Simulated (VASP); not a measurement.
# Au (P6_3/mmc) in VASP: a series of runs

Aim: see how the results for Au move with the level of theory and the settings. Levels: LDA, r2SCAN. Tasks: single point.

Everything below comes from runs of VASP 6.6.1. Logs are shortened: lines on timing, memory, paths and dates and some standing lists are left out, and cuts for length are marked.

## (1) The cell of the first run

Symmetry: P6_3/mmc, No. 194, hexagonal system. Conventional cell: a = 2.972 Å, b = 2.972 Å, c = 4.602 Å, α = 90.00°, β = 90.00°, γ = 120.00°. Within 3.8 Å of Au (site symmetry -6m2) lie 12 Au at 2.87 to 2.97 Å.

This isn't the form of Au at room conditions, which is fcc.

## (2) Single point, LDA

Input file INCAR:

```
  PREC = Accurate
  ENCUT = 500
  EDIFF = 1E-6
  ISMEAR = 0
  SIGMA = 0.15
  LREAL = F
  LASPH = T
  NELM = 120
  ALGO = Normal
  ISIF = 2
  LWAVE = F
  LCHARG = T
  LELF = T
  LVHAR = T
  NBANDS = 18
  GGA_COMPAT = F
```

Input file KPOINTS:

```
Automatic mesh
0
Gamma
  24 24 14
```

Input file POSCAR:

```
Au
1.0
    2.9717517780      0.0000000000      0.0000000000
   -1.4858758890      2.5736125335      0.0000000000
    0.0000000000      0.0000000000      4.6016757735
Au
2
Direct
    0.3333333333      0.6666666667      0.7500000000
    0.6666666667      0.3333333333      0.2500000000
```

Potentials or basis: VASP PAW LDA potentials, release 64 (Au).

Started as:

```
$ cat potpaw_LDA.64/Au/POTCAR > POTCAR
$ mpirun -np 1 vasp_std > vasp.out
```

OUTCAR:

```text
PREC = Accurate
   ENCUT = 500
   EDIFF = 1E-6
   ISMEAR = 0
   LREAL = F
   LASPH = T
   NELM = 120
   ISIF = 2

 ion  position               nearest neighbor table
   1  0.333  0.667  0.750-   2 2.87   2 2.87   2 2.87   2 2.87   2 2.87   2 2.87
   2  0.667  0.333  0.250-   1 2.87   1 2.87   1 2.87   1 2.87   1 2.87   1 2.87

  LATTYP: Found a hexagonal cell.
 ALAT       =     2.9717517780
 C/A-ratio  =     1.5484724557

  Lattice vectors:

 A1 = (   2.9717517780,   0.0000000000,   0.0000000000)
 A2 = (  -1.4858758890,   2.5736125335,   0.0000000000)
 A3 = (   0.0000000000,   0.0000000000,   4.6016757735)

Analysis of symmetry for initial positions (statically):
=====================================================================
 Subroutine PRICEL returns:
 Original cell was already a primitive cell.

 Routine SETGRP: Setting up the symmetry group for a
 hexagonal supercell.

 Subroutine GETGRP returns: Found 24 space group operations
 (whereof 12 operations were pure point group operations)
 out of a pool of 24 trial point group operations.

The static configuration has the point symmetry D_3d.
 The point group associated with its full space group is D_6h.

Analysis of symmetry for dynamics (positions and initial velocities):
=====================================================================
 Subroutine PRICEL returns:
 Original cell was already a primitive cell.

 Routine SETGRP: Setting up the symmetry group for a
 hexagonal supercell.

 Subroutine GETGRP returns: Found 24 space group operations
 (whereof 12 operations were pure point group operations)
 out of a pool of 24 trial point group operations.

The dynamic configuration has the point symmetry D_3d.
 The point group associated with its full space group is D_6h.

 Subroutine INISYM returns: Found 24 space group operations
 (whereof 12 operations are pure point group operations),
 and found     1 'primitive' translations

----------------------------------------------------------------------------------------

                                     Primitive cell

  volume of cell :      35.1942

  direct lattice vectors                    reciprocal lattice vectors
     2.971751778  0.000000000  0.000000000     0.336501860  0.194279439  0.000000000
    -1.485875889  2.573612533  0.000000000     0.000000000  0.388558879  0.000000000
     0.000000000  0.000000000  4.601675774     0.000000000  0.000000000  0.217312138

  length of vectors
     2.971751778  2.971751778  4.601675774     0.388558879  0.388558879  0.217312138

  position of ions in fractional coordinates (direct lattice)
     0.333333333  0.666666667  0.750000000
     0.666666667  0.333333333  0.250000000

  ion indices of the primitive-cell ions
   primitive index   ion index
                 1           1
                 2           2

----------------------------------------------------------------------------------------

 KPOINTS: Automatic mesh

Automatic generation of k-mesh.
 Grid dimensions read from file:
 generate k-points for:   24   24   14

 Generating k-lattice:

  Cartesian coordinates                     Fractional coordinates (reciprocal lattice)
     0.014020911  0.008094977  0.000000000     0.041666667  0.000000000  0.000000000
     0.000000000  0.016189953  0.000000000     0.000000000  0.041666667  0.000000000
     0.000000000  0.000000000  0.015522296     0.000000000  0.000000000  0.071428571

  Length of vectors
     0.016189953  0.016189953  0.015522296

  Shift w.r.t. Gamma in fractional coordinates (k-lattice)
     0.000000000  0.000000000  0.000000000

 Subroutine IBZKPT returns following result:
 ===========================================

 Found    488 irreducible k-points:

 Following reciprocal coordinates:
            Coordinates               Weight
  0.000000  0.000000  0.000000      1.000000
  0.041667  0.000000  0.000000      6.000000
  0.083333  0.000000  0.000000      6.000000
  0.125000  0.000000  0.000000      6.000000
  0.166667  0.000000  0.000000      6.000000
  0.208333  0.000000  0.000000      6.000000
[... 16 lines left out ...]
  0.416667  0.041667  0.000000     12.000000
  0.458333  0.041667  0.000000     12.000000
 [... further k-points ...]
   k-points           NKPTS =    488   k-points in BZ     NKDIM =    488   number of bands    NBANDS=     18
   number of dos      NEDOS =    301   number of ions     NIONS =      2
   total plane-waves  NPLWV =  20736
   dimension x,y,z NGX =    24 NGY =   24 NGZ =   36
   dimension x,y,z NGXF=    48 NGYF=   48 NGZF=   72
   ions per type =               2
   NGX,Y,Z   is equivalent  to a cutoff of  13.43, 13.43, 13.01 a.u.
   NGXF,Y,Z  is equivalent  to a cutoff of  26.85, 26.85, 26.01 a.u.
 SYSTEM =  unknown system
   PREC   = accura    normal or accurate (medium, high low for compatibility)
   ISTART =      0    job   : 0-new  1-cont  2-samecut
   ICHARG =      2    charge: 1-file 2-atom 10-const
   ISPIN  =      1    spin polarized calculation?
   LNONCOLLINEAR =      F non collinear calculations
   LSORBIT =      F    spin-orbit coupling
   LASPH  =      T    aspherical Exc in radial PAW
   ENCUT  =  500.0 eV  36.75 Ry    6.06 a.u.   5.42  5.42  8.39*2*pi/ulx,y,z
   NELM   =    120;   NELMIN=  2; NELMDL= -5     # of ELM steps
   EDIFF  = 0.1E-05   stopping-criterion for ELM
   LREAL  =      F    real-space projection
   EDIFFG = 0.1E-04   stopping-criterion for IOM
   NSW    =      0    number of steps for IOM
   IBRION =     -1    ionic relax: 0-MD 1-quasi-New 2-CG
   NFREE  =      0    steps in history (QN), initial steepest desc. (CG)
   ISIF   =      2    stress and relaxation
   ISYM   =      2    0-nonsym 1-usesym 2-fastsym
   POTIM  = 0.5000    time-step for ionic-motion
   TEBEG  =    0.0;   TEEND  =   0.0 temperature during run
   PSTRESS=    0.0 pullay stress
   NELECT =      22.0000    total number of electrons
   NUPDOWN=      -1.0000    fix difference up-down
   EMIN   =  10.00;   EMAX   =-10.00  energy-range for DOS
   EFERMI =   0.00;   METHOD = LEGACY
   ISMEAR =     0;   SIGMA  =   0.15  broadening in eV -4-tet -1-fermi 0-gaus
   EFERMI_NEDOS =   21; number of points for ismear=-14 and -15
   IALGO  =     38    algorithm
   IMIX   =      4    mixing-type and parameters
     AMIX     =   0.40;   BMIX     =  1.00
     AMIX_MAG =   1.60;   BMIX_MAG =  1.00
  volume/ion in A,a.u.               =      17.60       118.75
  Fermi-wavevector in a.u.,A,eV,Ry     =   1.399776  2.645193 26.658879  1.959372
  Thomas-Fermi vector in A             =   2.522802
   LORBIT       =      0    0 simple, 1 ext, 2 COOP (PROOUT), +10 PAW based schemes
   GGA     = CA    functional components
   LHFCALC =     F    Hartree Fock is set to
   AEXX    =    0.0000 exact exchange contribution
   IVDW    =     0    specifies the selected vdW correction
   LEPSILON=     F    determine dielectric tensor
   LRPA    =     F    only Hartree local field effects (RPA)
 non-spin polarized calculation
 Gauss-broadening in eV      SIGMA  =   0.15
  energy-cutoff  :      500.00
  volume of cell :       35.19
 maximum number of plane-waves:       923
 NGX is ok and might be reduce to    24

 number of electron      21.9999999 magnetization

 Free energy of the ion-electron system (eV)
  ---------------------------------------------------
  ext. energy  EPLUGINS =         0.00000000
  ---------------------------------------------------
  free energy    TOTEN  =        -8.78764009 eV

  energy without entropy =       -8.78021974  energy(sigma->0) =       -8.78392991

 E-fermi :   8.6893     XC(G=0): -12.7952

 val. band max:        8.6830452746   @ k =   0.1250   0.0000   0.1429
 cond. band min:       8.6899051010   @ k =   0.2917   0.1250   0.4286
 fundamental gap:      0.0068598264
 Fermi energy:         8.6892901877

 k-point     1 :       0.0000    0.0000    0.0000
  band No.  band energies     occupation
      1      -0.8331      2.00000
      2       1.8021      2.00000
      3       4.3271      2.00000
      4       4.3271      2.00000
      5       4.5098      2.00000
      6       4.7249      2.00000
[... 10 lines left out ...]
     17      25.6198      0.00000
     18      25.6330      0.00000

 k-point     2 :       0.0417    0.0000    0.0000
  band No.  band energies     occupation
      1      -0.7832      2.00000
      2       1.8392      2.00000
      3       4.2470      2.00000
      4       4.3592      2.00000
      5       4.5858      2.00000
      6       4.7099      2.00000
[... 10 lines left out ...]
     17      25.6770      0.00000
     18      25.8273      0.00000

 k-point     3 :       0.0833    0.0000    0.0000
  band No.  band energies     occupation
      1      -0.6348      2.00000
      2       1.9463      2.00000
      3       4.1089      2.00000
      4       4.4545      2.00000
      5       4.6568      2.00000
      6       4.7279      2.00000
[... 10 lines left out ...]
     17      25.7960      0.00000
     18      26.1056      0.00000

 k-point     4 :       0.1250    0.0000    0.0000
  band No.  band energies     occupation
      1      -0.3930      2.00000
      2       2.1096      2.00000
      3       3.9632      2.00000
      4       4.5864      2.00000
      5       4.5955      2.00000
      6       4.6098      2.00000
[... 375 lines left out ...]
      4       4.0128      2.00000
      5       4.4703      2.00000
      6       4.7860      2.00000
[... 10 lines left out ...]
     17      21.7065      0.00000
     18      23.7673      0.00000

 k-point    23 :       0.4167    0.0417    0.0000
  band No.  band energies     occupation
      1       2.1179      2.00000
      2       2.2916      2.00000
      3       2.7156      2.00000
      4       3.9660      2.00000
      5       4.7281      2.00000
      6       4.7450      2.00000
[... 10 lines left out ...]
     17      21.1446      0.00000
     18      23.4607      0.00000

 k-point    24 :       0.4583    0.0417    0.0000
  band No.  band energies     occupation
      1       2.1762      2.00000
      2       2.2502      2.00000
      3       2.6556      2.00000
      4       3.9423      2.00000
      5       4.7242      2.00000
      6       4.8886      2.00000
[... 10 lines left out ...]
     17      20.7899      0.00000
     18      23.3076      0.00000

 [... further k-points ...]

------------------------ aborting loop because EDIFF is reached ----------------------------------------

  FORCE on cell =-STRESS in cart. coord.  units (eV):
  Direction    XX          YY          ZZ          XY          YZ          ZX
  --------------------------------------------------------------------------------------
  -------------------------------------------------------------------------------------
  Total       -2.2631759     -2.2631759     -1.0616076      0.0000000     -0.0000000      0.0000000
  in kB     -103.0284523   -103.0284523    -48.3284517      0.0000000     -0.0000000      0.0000000
  external PRESSURE =     -84.7951188 kB  Pullay stress =       0.0000000 kB

 VOLUME and BASIS-vectors are now :
 -----------------------------------------------------------------------------
  energy-cutoff  :      500.00
  volume of cell :       35.19
      direct lattice vectors                 reciprocal lattice vectors
     2.971751778  0.000000000  0.000000000     0.336501860  0.194279439  0.000000000
    -1.485875889  2.573612533  0.000000000     0.000000000  0.388558879  0.000000000
     0.000000000  0.000000000  4.601675774     0.000000000  0.000000000  0.217312138

 POSITION                                       TOTAL-FORCE (eV/Angst)
 -----------------------------------------------------------------------------------
     -0.00000      1.71574      3.45126        -0.000000     -0.000000      0.000000
      1.48588      0.85787      1.15042         0.000000      0.000000      0.000000
 -----------------------------------------------------------------------------------
    total drift:                               -0.000000      0.000000     -0.000000

  FREE ENERGIE OF THE ION-ELECTRON SYSTEM (eV)
  ---------------------------------------------------
  free  energy   TOTEN  =        -8.7876400881 eV

  energy  without entropy=       -8.7802197391  energy(sigma->0) =       -8.78392991
```

Run time: 4.4 min. Hardware: 1 thread of Oxide Virtual Turin-like, shared host; peak memory 0.3 GiB.

Results:

```
Free energy            : -8.7876 eV
Pressure               : -8.5 GPa
Band gap on the k mesh : zero (bands 11 and 12 overlap by 6.57 eV)
```

Caveat: the stress differs along the axes, from -10 to -5 GPa; spin-orbit coupling is left out, which moves the levels of the heavy elements.

## (3) Single point, r2SCAN

Input file POSCAR:

```
Au
1.0
    2.7198694458      0.0000000000      0.0000000000
   -1.3599347229      2.3554760350      0.0000000000
    0.0000000000      0.0000000000      5.4934472869
Au
2
Direct
    0.3333333333      0.6666666667      0.7500000000
    0.6666666667      0.3333333333      0.2500000000
```

Input file INCAR.step1:

```
SYSTEM = Au
ALGO = Normal
EDIFF = 1E-5
ENCUT = 550
GGA = PE
GGA_COMPAT = .False.
ISMEAR = 0
LASPH = .True.
LCHARG = .False.
LREAL = .False.
LWAVE = .True.
NBANDS = 18
NELM = 120
PREC = Accurate
SIGMA = 0.15
```

Input file INCAR.step2:

```
SYSTEM = Au
ALGO = Normal
EDIFF = 1E-6
ENCUT = 550
GGA_COMPAT = .False.
ISIF = 2
ISMEAR = 0
ISTART = 1
LASPH = .True.
LCHARG = .False.
LMIXTAU = .True.
LREAL = .False.
LWAVE = .False.
METAGGA = R2SCAN
NBANDS = 18
NELM = 120
PREC = Accurate
SIGMA = 0.15
```

Input file KPOINTS:

```
k-points
0
Gamma
  24 24 14
  0 0 0
```

Potentials or basis: VASP PAW PBE potentials, release 64 (Au).

Started as:

```
$ cat potpaw_PBE.64/Au/POTCAR > POTCAR
$ cp INCAR.step1 INCAR
$ mpirun -np 1 vasp_std > vasp.out
$ cp INCAR.step2 INCAR
$ mpirun -np 1 vasp_std > vasp.out
```

It took 28 min on 1 thread of Oxide Virtual Turin-like, shared host; peak memory 0.36 GiB.

It converged, with:

```yaml
Free_energy: -100.9539 eV
Pressure: 9.0 GPa
Band_gap_on_the_k_mesh: zero (bands 11 and 12 overlap by 7.77 eV)
```

Stress tensor (GPa, compression positive):
```
14.98  0.00  0.00
 0.00 14.98  0.00
 0.00  0.00 -3.07
```

Levels at points of the mesh, in eV from the Fermi level:
```csv
k point,band 7,band 8,band 9,band 10,band 11,band 12,band 13,band 14,band 15,band 16
"(0.00, 0.00, 0.00)",-4.75,-2.88,-2.88,-2.30,-2.30,-1.70,0.36,12.42,16.54,17.74
"(0.50, 0.00, 0.00)",-3.23,-2.55,-1.35,-1.30,0.89,2.38,5.45,6.90,7.15,11.03
"(0.00, 0.00, 0.50)",-4.83,-4.83,-2.57,-2.57,-2.57,-2.57,7.05,7.05,16.84,16.84
"(0.50, 0.00, 0.50)",-2.76,-2.76,-1.32,-1.32,0.92,0.92,4.92,4.92,11.41,11.41
```

Caveat: the stress differs along the axes, from -3 to 15 GPa; the PAW data sets were made with another functional, which shifts forces and pressure a little; spin-orbit coupling is left out, which moves the levels of the heavy elements.
